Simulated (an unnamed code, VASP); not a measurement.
**One calculation of P, two programs**

The input POSCAR:

```
P
1.0
    3.2344718042      0.0000000000      0.0000000000
    0.0000000000     34.3341755251      0.0000000000
    0.0000000000      0.0000000000      4.7710472513
P
4
Direct
    0.0000000000      0.9702614300      0.5921507200
    0.0000000000      0.0297385700      0.4078492800
    0.5000000000      0.0297385700      0.0921507200
    0.5000000000      0.9702614300      0.9078492800
```

File INCAR.step1:

```
SYSTEM = P
PREC     = Accurate       ! precision mode
ENCUT    = 520            ! plane-wave cutoff, eV
ISMEAR   = 0              ! smearing method
SIGMA    = 0.05           ! smearing width, eV
LREAL    = .FALSE.        ! projectors in reciprocal space
LASPH    = .TRUE.         ! aspherical terms in the spheres
NELM     = 80             ! most SCF steps
NBANDS   = 18             ! bands
GGA      = PE             ! functional
ALGO     = Normal         ! electronic algorithm
EDIFF    = 1E-4           ! SCF threshold, eV
LWAVE    = .TRUE.         ! write WAVECAR
LCHARG   = .FALSE.        ! write CHGCAR
```

Contents of INCAR.step2:

```
SYSTEM = P
PREC     = Accurate       ! precision mode
ENCUT    = 520            ! plane-wave cutoff, eV
EDIFF    = 1E-7           ! SCF threshold, eV
ISMEAR   = 0              ! smearing method
SIGMA    = 0.05           ! smearing width, eV
LREAL    = .FALSE.        ! projectors in reciprocal space
LASPH    = .TRUE.         ! aspherical terms in the spheres
NELM     = 80             ! most SCF steps
ALGO     = Normal         ! electronic algorithm
ISIF     = 2              ! what is computed and relaxed
LWAVE    = .FALSE.        ! write WAVECAR
LCHARG   = .FALSE.        ! write CHGCAR
METAGGA  = R2SCAN         ! meta-GGA
LMIXTAU  = .TRUE.       
NBANDS   = 18             ! bands
ISTART   = 1
```

The input KPOINTS:

```
regular mesh
0
G
  8 1 6
  0 0 0
```

Input for the unnamed code:

```yaml
crystal:
  lattice:
    - [3.2344718042, 0.0, 0.0]
    - [0.0, 34.3341755251, 0.0]
    - [0.0, 0.0, 4.7710472513]
  atoms:
    - { symbol: P, position: [0.0, 0.97026143, 0.59215072] }
    - { symbol: P, position: [0.0, 0.02973857, 0.40784928] }
    - { symbol: P, position: [0.5, 0.02973857, 0.09215072] }
    - { symbol: P, position: [0.5, 0.97026143, 0.90784928] }
basis:
  ecutwfc: 500
kpoints:
  mp_grid: { grid: [8, 1, 6] }
hamiltonian:
  xc: r2scan
scf:
  occupations: { method: gaussian, width: 0.05 }
output:
  forces: true
  stress: true
  eigenvalues: true
```

Change from the starting cell: strain -0.015 along x and y, +0.030 along z, atoms carried along.

Alike in both runs: task single point; functional r2SCAN; k mesh 8 × 1 × 6; occupations gaussian, width 0.05 eV; no spin polarisation.

|  | VASP | unnamed code |
| --- | --- | --- |
| version | VASP 6.6.1 | unnamed code |
| potentials or method | VASP PAW PBE potentials, release 64 (P) | scalar-relativistic, plane waves, PAW |
| plane-wave cutoff (eV) | 520 | 500 |
| valence electrons in the cell | 20 | 20 |

```tsv
	VASP	unnamed code	unnamed code less VASP
gap on the k mesh at the Fermi level (eV)	1.39	1.36	-0.031
least direct gap on the mesh (eV)	1.39	1.36	-0.031
rms of the force components (eV/Å)	0.276	0.257	-0.0192
```

VASP's potentials were made for PBE, not for r2SCAN. Atom by atom the forces differ by 0.058 eV/Å (rms over components). The functional is the same, so the differences come from potentials, cutoffs and numerics.

Cost of the runs:

|  | unnamed code | VASP |
| --- | --- | --- |
| wall time | 52 s | not given |
| run on | 1 thread | 1 core |
| processor | Intel Xeon at 2.5 GHz (Skylake/Cascade Lake) | Intel Xeon 6975P-C (Granite Rapids) |
| launch command | `dft run input.yaml --threads 1 --pin off --max-ram 2560MiB --backend cpu --events-out ev --progress --plain --runs-dir out` | `mpirun -np 1 vasp_std > vasp.out` |

Each time is that of a single run on a host shared with other jobs, which can slow it. A time includes anything else that the run computed. The unnamed code was a development build.
